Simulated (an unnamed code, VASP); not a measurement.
# One calculation of Si, two programs

```
Si
1.0
    -1.52167    1.52167    1.52167
     1.52167   -1.52167    1.52167
     1.52167    1.52167   -1.52167
Si
1
Direct
  0.00000 0.00000 0.00000
```

Alike in both runs: functional LDA; k mesh 14 × 14 × 14; occupations fermi-dirac, width 0.1 eV; no spin polarisation.

The unnamed code relaxed the structure, and its values are those at the end. VASP's run is a single point on that final structure, the one shown.

```csv
,VASP,unnamed code
version,VASP 6.6.1,unnamed code
potentials or method,"VASP PAW LDA potentials, release 64 (Si), cutoff 520 eV","plane waves (420 eV) with PAW, scalar-relativistic"
valence electrons in the cell,4,4
```

```csv
,VASP,unnamed code,unnamed code less VASP
pressure (GPa),0.1,0.0,-0.09
```

LDA's correlation is that of Perdew and Zunger in VASP and of Perdew and Wang (1992) in the unnamed code.
